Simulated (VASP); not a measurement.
Wanted: the native input for a VASP 6.6.1 run.

```yaml
Task: single point
Functional: r2SCAN
Potentials_or_basis: VASP PAW PBE potentials, release 64 (Zn, F)
Cutoff: 660 eV
k_mesh: 6 × 6 × 8
Occupations: gaussian, width 0.02 eV
Spin: no spin polarisation
Dipole_correction: no
Further_INCAR_settings: ALGO = Normal; EDIFF = 1e-06; NBANDS = 35
```

The system is ZnF2.

```
Zn F
1.0
     4.79656    0.00000    0.00000
     0.00000    4.79656    0.00000
     0.00000    0.00000    3.08982
Zn F
2 4
Direct
  0.50000 0.50000 0.50000
  0.00000 0.00000 0.00000
  0.69677 0.69677 0.00000
  0.80323 0.19677 0.50000
  0.30323 0.30323 0.00000
  0.19677 0.80323 0.50000
```

This cell differs from its parent crystal: biaxial strain in the a-b plane: +2.0 %.

One way to write it, as run:

POSCAR

```
ZnF2
1.0
    4.7965565227      0.0000000000      0.0000000000
    0.0000000000      4.7965565227      0.0000000000
    0.0000000000      0.0000000000      3.0898220766
Zn F
2 4
Direct
    0.5000000000      0.5000000000      0.5000000000
    0.0000000000      0.0000000000      0.0000000000
    0.6967735411      0.6967735411      0.0000000000
    0.8032264589      0.1967735411      0.5000000000
    0.3032264589      0.3032264589      0.0000000000
    0.1967735411      0.8032264589      0.5000000000
```

INCAR.step1

```
SYSTEM = ZnF2
PREC = Accurate ; ENCUT = 660
ISMEAR = 0 ; SIGMA = 0.02
LREAL = .FALSE. ; LASPH = .TRUE.
NELM = 120 ; NBANDS = 35
GGA = PE ; ALGO = Normal
EDIFF = 1E-5 ; LWAVE = .TRUE.
LCHARG = .FALSE. ; GGA_COMPAT = .FALSE.
```

INCAR.step2

```
SYSTEM = ZnF2
PREC = Accurate ; ENCUT = 660
EDIFF = 1E-6 ; ISMEAR = 0
SIGMA = 0.02 ; LREAL = .FALSE.
LASPH = .TRUE. ; NELM = 120
ALGO = Normal ; ISIF = 2
LWAVE = .FALSE. ; LCHARG = .FALSE.
METAGGA = R2SCAN ; LMIXTAU = .TRUE.
NBANDS = 35 ; ISTART = 1
GGA_COMPAT = .FALSE.
```

KPOINTS

```
regular mesh
0
G
  6 6 8
  0 0 0
```

Potentials or basis: VASP PAW PBE potentials, release 64 (Zn, F).

Command:

```sh
$ cat potpaw_PBE.64/Zn/POTCAR potpaw_PBE.64/F/POTCAR > POTCAR
$ cp INCAR.step1 INCAR
$ mpirun -np 1 vasp_std > vasp.out
$ cp INCAR.step2 INCAR
$ mpirun -np 1 vasp_std > vasp.out
```

It gave:

- Pressure: -2.3 GPa
- Largest force: 0.005 eV/Å
- Band gap on the k mesh: 4.24 eV

Caveat: the cell differs from its parent crystal (biaxial strain in the a-b plane: +2.0 %); the PAW data sets were made with another functional, which shifts forces and pressure a little.

Run time: 8.3 min on 1 thread of Intel(R) Xeon(R) Platinum 8259CL CPU @ 2.50GHz (Skylake/Cascade Lake), on a shared host, peak memory 0.3 GiB.
